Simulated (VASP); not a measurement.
Wanted: the native input for a VASP 6.6.1 run.

* Task: single point
* Functional: LDA
* Potentials or basis: VASP PAW LDA potentials, release 64 (C)
* Cutoff: 520 eV
* k mesh: 18 × 18 × 6
* Occupations: gaussian, width 0.1 eV
* Spin: no spin polarisation
* Dipole correction: no
* Further INCAR settings: ALGO = Fast; EDIFF = 1e-06; NBANDS = 16

The structure of C lies in POSCAR:

```
C
1.0
    1.2238349558     -2.1190612314      0.0000000000
    1.2238349558      2.1190612314      0.0000000000
    0.0000000000      0.0000000000      7.1254313874
C
4
Direct
    0.0833138612      0.9166861388      0.7500000000
    0.5833138612      0.4166861388      0.2500000000
    0.9166861388      0.0833138612      0.2500000000
    0.4166861388      0.5833138612      0.7500000000
```

One way to write it, as run:

INCAR

```
SYSTEM = C
PREC = Accurate ; ENCUT = 520
EDIFF = 1E-6 ; ISMEAR = 0
SIGMA = 0.1 ; LREAL = .False.
LASPH = .True. ; NELM = 60
ALGO = Fast ; ISIF = 2
LWAVE = .False. ; LCHARG = .False.
GGA = CA ; NBANDS = 16
```

KPOINTS

```
Automatic mesh
0
Gamma
  18 18 6
  0 0 0
```

Potentials or basis: VASP PAW LDA potentials, release 64 (C).

Run with:

```console
$ cat potpaw_LDA.64/C/POTCAR > POTCAR
$ mpirun -np 1 vasp_std > vasp.out
```

It gave:

```yaml
Pressure: -0.3 GPa
Band_gap_on_the_k_mesh: zero (filled and empty bands touch)
```

Run time: 4.8 min on 1 thread of Oxide Virtual Turin-like Processor, with other jobs on the host, peak memory 0.21 GiB.
